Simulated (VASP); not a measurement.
Here is a VASP 6.6.1 calculation.

INCAR

```
SYSTEM = H4C10N
PREC = Accurate
ENCUT = 520
EDIFF = 1E-7
ISMEAR = 0
SIGMA = 0.02
LREAL = Auto
LASPH = .True.
NELM = 60
ALGO = Normal
ISIF = 2
LWAVE = .False.
LCHARG = .True.
GGA = PE
IVDW = 12
LELF = .True.
LVHAR = .True.
NBANDS = 70
```

KPOINTS

```
Automatic mesh
0
Gamma
  2 2 1
  0 0 0
```

POSCAR

```
H4C10N
1.0
    5.0487420000      0.0000000000      0.0000000000
    0.0000000000      5.0487420000      0.0000000000
    0.0000000000      0.0000000000     16.1647000000
H C N
8 20 2
Direct
    0.4277869616      0.0000000000      0.0618631957
    0.0722132365      0.0000000000      0.0618631957
    0.9277869616      0.0000000000      0.0618631957
    0.5722132365      0.0000000000      0.0618631957
    0.4277869616      0.5000000000      0.0618631957
    0.0722132365      0.5000000000      0.0618631957
    0.9277869616      0.5000000000      0.0618631957
    0.5722132365      0.5000000000      0.0618631957
    0.2500000990      0.0000000000      0.1011277661
    0.7500000990      0.0000000000      0.1011277661
    0.2500000990      0.5000000000      0.1011277661
    0.7500000990      0.5000000000      0.1011277661
    0.2500000990      0.2500000990      0.1563406682
    0.7500000990      0.2500000990      0.1563406682
    0.2500000990      0.7500000990      0.1563406682
    0.7500000990      0.7500000990      0.1563406682
    0.0051896096      0.2482523369      0.2059884192
    0.5061589600      0.2522325363      0.2117374897
   -0.0063483141      0.7435170979      0.2111212704
    0.4945388376      0.7578563135      0.2191375652
   -0.0275955872     -0.0012494202      0.2565240308
    0.5002909636      0.0251726074      0.2792304218
    0.0028327849      0.4861961653      0.2645870322
    0.4884392983      0.5027594993      0.2690254691
    0.2624531022      0.1531916267      0.3328021553
    0.7712893628      0.0976191693      0.3157216032
    0.2458695651      0.4176701840      0.3139025778
    0.7728028091      0.4117348440      0.3194926599
    0.6458511843      0.5666407592      0.3697600327
    1.0376624514      0.9860692030      0.3442530947
```

Potentials or basis: VASP PAW PBE potentials, release 64 (H, C, N).

Launch:

```console
$ cat potpaw_PBE.64/H/POTCAR potpaw_PBE.64/C/POTCAR potpaw_PBE.64/N/POTCAR > POTCAR
$ mpirun -np 1 vasp_std > vasp.out
```

(1) Estimate the dispersion energy per atom.

(2) What does it give for the band gap on the k mesh?

Results:

(1) -0.114 eV.

(2) 1.16 eV (least direct gap 1.26 eV).

Caveat: the k points lie up to 0.62 Å⁻¹ apart; there is no dipole correction, which matters where the two faces differ.

Run time: the PBE+D3(BJ) single point behind this (30 atoms in its input) needed 5.4 min of wall time on one MPI rank of Intel Xeon Platinum 8488C (Sapphire Rapids). The host was shared with other jobs.
